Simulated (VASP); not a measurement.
# Pt (P6/mmm) in VASP: relaxation of cell and atoms with BLYP

Aim: the relaxation of cell and atoms of Pt with BLYP.

Everything below comes from runs of VASP 6.6.1. Logs are shortened: lines on timing, memory, paths and dates and some standing lists are left out, and cuts for length are marked.

### Step 1. The cell of the first run

The structure is hexagonal, space group P6/mmm (No. 191). The conventional cell has a = 4.402 Å, b = 4.402 Å, c = 2.698 Å, α = 90.00°, β = 90.00°, γ = 120.00°. Pt (site symmetry 6/mmm) has 14 Pt at 2.70 to 2.88 Å within 3.6 Å. Within 3.4 Å of Pt (site symmetry -6m2) lie 11 Pt at 2.54 to 2.88 Å.

This isn't the form of Pt at room conditions, which is fcc.

### Step 2. Relaxation of cell and atoms, BLYP

The input, INCAR:

```
SYSTEM = Pt
PREC = Accurate
ENCUT = 570
EDIFF = 1E-7
ISMEAR = -1
SIGMA = 0.1
LREAL = .FALSE.
LASPH = .TRUE.
NELM = 120
ALGO = Normal
ISIF = 3
LWAVE = .FALSE.
LCHARG = .FALSE.
GGA = B5
ALDAX = 1.0
AGGAX = 1.0
AGGAC = 1.0
ALDAC = 0.0
IBRION = 2
NSW = 80
EDIFFG = -0.01
GGA_COMPAT = .FALSE.
NELMIN = 4
```

The input, KPOINTS:

```
Automatic mesh
0
G
  8 8 12
  0 0 0
```

The input, POSCAR:

```
Pt
1.0
    4.4020276304      0.0000000000      0.0000000000
   -2.2010138152      3.8122677561      0.0000000000
    0.0000000000      0.0000000000      2.6984429374
Pt
3
Direct
    0.0000000000      0.0000000000      0.0000000000
    0.3333333333      0.6666666667      0.5000000000
    0.6666666667      0.3333333333      0.5000000000
```

Potentials or basis: VASP PAW PBE potentials, release 64 (Pt_sv_GW).

Run with:

```bash
cat potpaw_PBE.64/Pt_sv_GW/POTCAR > POTCAR
mpirun -np 1 vasp_std > vasp.out
```

OUTCAR:

```text
SYSTEM = Pt
   PREC = Accurate
   ENCUT = 570
   EDIFF = 1E-7
   ISMEAR = -1
   LREAL = .FALSE.
   LASPH = .TRUE.
   NELM = 120
   ISIF = 3
   GGA = B5
   IBRION = 2
   NSW = 80
   EDIFFG = -0.01
   NELMIN = 4

 ion  position               nearest neighbor table
   1  0.000  0.000  0.000-   2 2.88   3 2.88   2 2.88   3 2.88   3 2.88   3 2.88   2 2.88   2 2.88
                             3 2.88   3 2.88   2 2.88   2 2.88
   2  0.333  0.667  0.500-   3 2.54   3 2.54   3 2.54   1 2.88   1 2.88   1 2.88   1 2.88   1 2.88
                             1 2.88
   3  0.667  0.333  0.500-   2 2.54   2 2.54   2 2.54   1 2.88   1 2.88   1 2.88   1 2.88   1 2.88
                             1 2.88

  LATTYP: Found a hexagonal cell.
 ALAT       =     4.4020276304
 C/A-ratio  =     0.6130000000

  Lattice vectors:

 A1 = (   4.4020276304,   0.0000000000,   0.0000000000)
 A2 = (  -2.2010138152,   3.8122677561,   0.0000000000)
 A3 = (   0.0000000000,   0.0000000000,   2.6984429374)

Analysis of symmetry for initial positions (statically):
=====================================================================
 Subroutine PRICEL returns:
 Original cell was already a primitive cell.

 Routine SETGRP: Setting up the symmetry group for a
 hexagonal supercell.

 Subroutine GETGRP returns: Found 24 space group operations
 (whereof 24 operations were pure point group operations)
 out of a pool of 24 trial point group operations.

The static configuration has the point symmetry D_6h.

Analysis of symmetry for dynamics (positions and initial velocities):
=====================================================================
 Subroutine PRICEL returns:
 Original cell was already a primitive cell.

 Routine SETGRP: Setting up the symmetry group for a
 hexagonal supercell.

 Subroutine GETGRP returns: Found 24 space group operations
 (whereof 24 operations were pure point group operations)
 out of a pool of 24 trial point group operations.

The dynamic configuration has the point symmetry D_6h.

 Subroutine INISYM returns: Found 24 space group operations
 (whereof 24 operations are pure point group operations),
 and found     1 'primitive' translations

----------------------------------------------------------------------------------------

                                     Primitive cell

  volume of cell :      45.2845

  direct lattice vectors                    reciprocal lattice vectors
     4.402027630  0.000000000  0.000000000     0.227168043  0.131155531  0.000000000
    -2.201013815  3.812267756  0.000000000     0.000000000  0.262311061  0.000000000
     0.000000000  0.000000000  2.698442937     0.000000000  0.000000000  0.370584082

  length of vectors
     4.402027630  4.402027630  2.698442937     0.262311061  0.262311061  0.370584082

  position of ions in fractional coordinates (direct lattice)
     0.000000000  0.000000000  0.000000000
     0.333333333  0.666666667  0.500000000
     0.666666667  0.333333333  0.500000000

  ion indices of the primitive-cell ions
   primitive index   ion index
                 1           1
                 2           2
                 3           3

----------------------------------------------------------------------------------------

 KPOINTS: Automatic mesh

Automatic generation of k-mesh.
 Grid dimensions read from file:
 generate k-points for:    8    8   12

 Generating k-lattice:

  Cartesian coordinates                     Fractional coordinates (reciprocal lattice)
     0.028396005  0.016394441  0.000000000     0.125000000  0.000000000  0.000000000
     0.000000000  0.032788883  0.000000000     0.000000000  0.125000000  0.000000000
     0.000000000  0.000000000  0.030882007     0.000000000  0.000000000  0.083333333

  Length of vectors
     0.032788883  0.032788883  0.030882007

  Shift w.r.t. Gamma in fractional coordinates (k-lattice)
     0.000000000  0.000000000  0.000000000

 Subroutine IBZKPT returns following result:
 ===========================================

 Found     70 irreducible k-points:

 Following reciprocal coordinates:
            Coordinates               Weight
  0.000000  0.000000  0.000000      1.000000
  0.125000 -0.000000  0.000000      6.000000
  0.250000 -0.000000  0.000000      6.000000
  0.375000 -0.000000  0.000000      6.000000
  0.500000 -0.000000  0.000000      3.000000
  0.125000  0.125000  0.000000      6.000000
[... 16 lines left out ...]
  0.250000 -0.000000  0.166667     12.000000
  0.375000 -0.000000  0.166667     12.000000
 [... further k-points ...]
   k-points           NKPTS =     70   k-points in BZ     NKDIM =     70   number of bands    NBANDS=     32
   number of dos      NEDOS =    301   number of ions     NIONS =      3
   total plane-waves  NPLWV =  31104
   dimension x,y,z NGX =    36 NGY =   36 NGZ =   24
   dimension x,y,z NGXF=    72 NGYF=   72 NGZF=   48
   ions per type =               3
   NGX,Y,Z   is equivalent  to a cutoff of  13.60, 13.60, 14.79 a.u.
   NGXF,Y,Z  is equivalent  to a cutoff of  27.19, 27.19, 29.57 a.u.
 SYSTEM =  Pt
   PREC   = accura    normal or accurate (medium, high low for compatibility)
   ISTART =      0    job   : 0-new  1-cont  2-samecut
   ICHARG =      2    charge: 1-file 2-atom 10-const
   ISPIN  =      1    spin polarized calculation?
   LNONCOLLINEAR =      F non collinear calculations
   LSORBIT =      F    spin-orbit coupling
   LASPH  =      T    aspherical Exc in radial PAW
   ENCUT  =  570.0 eV  41.89 Ry    6.47 a.u.   8.57  8.57  5.25*2*pi/ulx,y,z
   NELM   =    120;   NELMIN=  4; NELMDL= -5     # of ELM steps
   EDIFF  = 0.1E-06   stopping-criterion for ELM
   LREAL  =      F    real-space projection
   EDIFFG = -.1E-01   stopping-criterion for IOM
   NSW    =     80    number of steps for IOM
   IBRION =      2    ionic relax: 0-MD 1-quasi-New 2-CG
   NFREE  =      1    steps in history (QN), initial steepest desc. (CG)
   ISIF   =      3    stress and relaxation
   ISYM   =      2    0-nonsym 1-usesym 2-fastsym
   POTIM  = 0.5000    time-step for ionic-motion
   TEBEG  =    0.0;   TEEND  =   0.0 temperature during run
   PSTRESS=    0.0 pullay stress
   NELECT =      54.0000    total number of electrons
   NUPDOWN=      -1.0000    fix difference up-down
   EMIN   =  10.00;   EMAX   =-10.00  energy-range for DOS
   EFERMI =   0.00;   METHOD = LEGACY
   ISMEAR =    -1;   SIGMA  =   0.10  broadening in eV -4-tet -1-fermi 0-gaus
   EFERMI_NEDOS =   21; number of points for ismear=-14 and -15
   IALGO  =     38    algorithm
   IMIX   =      4    mixing-type and parameters
     AMIX     =   0.40;   BMIX     =  1.00
     AMIX_MAG =   1.60;   BMIX_MAG =  1.00
  volume/ion in A,a.u.               =      15.09       101.86
  Fermi-wavevector in a.u.,A,eV,Ry     =   1.736026  3.280614 41.005063  3.013787
  Thomas-Fermi vector in A             =   2.809519
   LORBIT       =      0    0 simple, 1 ext, 2 COOP (PROOUT), +10 PAW based schemes
   GGA     = B5    functional components
   LHFCALC =     F    Hartree Fock is set to
   AEXX    =    0.0000 exact exchange contribution
   IVDW    =     0    specifies the selected vdW correction
   LEPSILON=     F    determine dielectric tensor
   LRPA    =     F    only Hartree local field effects (RPA)
 conjugate gradient relaxation of ions
 non-spin polarized calculation
  energy-cutoff  :      570.00
  volume of cell :       45.28
 maximum number of plane-waves:      1432
 NGX is ok and might be reduce to    36

--------------------------------------- Ionic step        1  -------------------------------------------

 number of electron      53.9999996 magnetization

 Free energy of the ion-electron system (eV)
  ---------------------------------------------------
  ext. energy  EPLUGINS =         0.00000000
  ---------------------------------------------------
  free energy    TOTEN  =       -14.34907650 eV

  energy without entropy =      -14.19262115  energy(sigma->0) =      -14.27084882

 E-fermi :  11.2685     XC(G=0): -13.3818

 val. band max:       11.2587915734   @ k =   0.3750  -0.0000   0.3333
 cond. band min:      11.2696952237   @ k =   0.2500   0.2500   0.5000
 fundamental gap:      0.0109036504
 Fermi energy:        11.2684738616

 k-point     1 :       0.0000    0.0000    0.0000
  band No.  band energies     occupation
      1     -86.8579      2.00000
      2     -86.7999      2.00000
      3     -86.4374      2.00000
      4     -41.5756      2.00000
      5     -41.5756      2.00000
      6     -41.1962      2.00000
[... 829 lines left out ...]
     31      17.5098      0.00000
     32      22.7190      0.00000

 [... further k-points ...]
[... 5 lines left out ...]
  --------------------------------------------------------------------------------------
  -------------------------------------------------------------------------------------
  Total       10.3255739     10.3255739      6.7688955      0.0000000     -0.0000000      0.0000000
  in kB      365.3216276    365.3216276    239.4853731      0.0000000     -0.0000000      0.0000000
  external PRESSURE =     323.3762094 kB  Pullay stress =       0.0000000 kB
[... 22 lines left out ...]
  energy  without entropy=      -14.1926211468  energy(sigma->0) =      -14.27084882

--------------------------------------- Ionic step        2  -------------------------------------------

 number of electron      54.0000001 magnetization

 E-fermi :   5.1261     XC(G=0): -10.9107

 val. band max:        5.1152174549   @ k =   0.3750   0.2500   0.2500
 cond. band min:       5.1281686752   @ k =   0.3750   0.1250   0.0833
 fundamental gap:      0.0129512203
 Fermi energy:         5.1260875703

 k-point     1 :       0.0000    0.0000    0.0000
  band No.  band energies     occupation
      1     -91.6846      2.00000
      2     -91.6783      2.00000
      3     -91.4469      2.00000
      4     -46.2256      2.00000
      5     -46.2256      2.00000
      6     -46.1470      2.00000
[... 829 lines left out ...]
     31       8.6009      0.00000
     32      13.6209      0.00000

 [... further k-points ...]
[... 5 lines left out ...]
  --------------------------------------------------------------------------------------
  -------------------------------------------------------------------------------------
  Total      -10.5317465    -10.5317465    -10.5427124      0.0000000     -0.0000000      0.0000000
  in kB     -247.1489101   -247.1489101   -247.4062476      0.0000000     -0.0000000      0.0000000
  external PRESSURE =    -247.2346893 kB  Pullay stress =       0.0000000 kB
[... 55 lines left out ...]
  FREE ENERGIE OF THE ION-ELECTRON SYSTEM (eV)
  ---------------------------------------------------
  free  energy   TOTEN  =       -14.8628768736 eV

  energy  without entropy=      -14.6865461316  energy(sigma->0) =      -14.77471150

[... ionic steps 4 to 7 ...]

--------------------------------------- Ionic step        8  -------------------------------------------

 number of electron      53.9999998 magnetization

------------------------ aborting loop because EDIFF is reached ----------------------------------------

  FORCE on cell =-STRESS in cart. coord.  units (eV):
  Direction    XX          YY          ZZ          XY          YZ          ZX
  --------------------------------------------------------------------------------------
  -------------------------------------------------------------------------------------
  Total        0.0441420      0.0441420      0.0135463      0.0000000      0.0000000     -0.0000000
  in kB        1.3917636      1.3917636      0.4271033      0.0000000      0.0000000     -0.0000000
  external PRESSURE =       1.0702101 kB  Pullay stress =       0.0000000 kB
[... 59 lines left out ...]
  energy  without entropy=      -14.7043735364  energy(sigma->0) =      -14.78974888

--------------------------------------- Ionic step       10  -------------------------------------------

 number of electron      53.9999998 magnetization

 Free energy of the ion-electron system (eV)
  ---------------------------------------------------
  ext. energy  EPLUGINS =         0.00000000
  ---------------------------------------------------
  free energy    TOTEN  =       -14.87514252 eV

  energy without entropy =      -14.70450082  energy(sigma->0) =      -14.78982167

 E-fermi :   9.2289     XC(G=0): -12.6532

 val. band max:        9.2222051449   @ k =   0.3750  -0.0000   0.0833
 cond. band min:       9.2357533523   @ k =   0.3750   0.2500   0.3333
 fundamental gap:      0.0135482075
 Fermi energy:         9.2288507640

 k-point     1 :       0.0000    0.0000    0.0000
  band No.  band energies     occupation
      1     -88.4366      2.00000
      2     -88.4075      2.00000
      3     -88.1211      2.00000
      4     -43.0458      2.00000
      5     -43.0458      2.00000
      6     -42.8071      2.00000
[... 829 lines left out ...]
     31      14.4649      0.00000
     32      19.7426      0.00000

 [... further k-points ...]
[... 5 lines left out ...]
  --------------------------------------------------------------------------------------
  -------------------------------------------------------------------------------------
  Total        0.0062473      0.0062473     -0.0202813      0.0000000      0.0000000      0.0000000
  in kB        0.1968394      0.1968394     -0.6390194      0.0000000      0.0000000      0.0000000
  external PRESSURE =      -0.0817802 kB  Pullay stress =       0.0000000 kB
[... 18 lines left out ...]
  FREE ENERGIE OF THE ION-ELECTRON SYSTEM (eV)
  ---------------------------------------------------
  free  energy   TOTEN  =       -14.8751425186 eV

  energy  without entropy=      -14.7045008231  energy(sigma->0) =      -14.78982167

 reached required accuracy - stopping structural energy minimisation
```

Wall time 16 min (1 thread of Intel Xeon Platinum 8259CL at 2.50GHz (Skylake/Cascade Lake), shared host); peak memory 0.25 GiB.

Results:

| Item | Value |
| --- | --- |
| Free energy | -14.8751 eV |
| Relaxed volume | 16.95 Å³/atom |
| Relaxed cell | a = 4.620 Å, b = 4.620 Å, c = 2.751 Å, α = 90.00°, β = 90.00°, γ = 120.00° |
| Space group after relaxing (to 0.1 Å) | P6/mmm (No. 191) |
| Energy gained by relaxing | 175.4 meV/atom |
| Ionic steps | 10 |
| Pressure after relaxing | 0.0 GPa |
| Band gap on the k mesh | zero (bands 27 and 28 overlap by 1.24 eV) |

Stress tensor (GPa, compression positive):
```
 0.02  0.00  0.00
 0.00  0.02  0.00
 0.00  0.00 -0.06
```

Step by step:
```csv
step,energy change (eV),largest force (eV/Å),pressure (GPa),volume (Å³)
1,0.0000,0.0000,32.34,45.28
2,1.4014,0.0000,-24.72,68.27
3,-0.5138,0.0000,-2.99,51.65
4,-0.5197,0.0000,-0.91,51.09
5,-0.5200,0.0000,-0.32,50.94
6,-0.5258,0.0000,0.22,50.79
7,-0.5261,0.0000,0.12,50.81
8,-0.5261,0.0000,0.11,50.82
9,-0.5260,0.0000,-0.22,50.89
10,-0.5261,0.0000,-0.01,50.85
```

Final structure:
```yaml
crystal:
  lattice:
    - [4.62018, 0.00000, 0.00000]
    - [-2.31009, 4.00119, 0.00000]
    - [0.00000, 0.00000, 2.75070]
  atoms:
    - { symbol: Pt, position: [0.00000, 0.00000, 0.00000] }
    - { symbol: Pt, position: [0.33333, 0.66667, 0.50000] }
    - { symbol: Pt, position: [0.66667, 0.33333, 0.50000] }
```

Caveat: the PAW data sets were made with another functional, which shifts forces and pressure a little; spin-orbit coupling is left out, which moves the levels of the heavy elements.
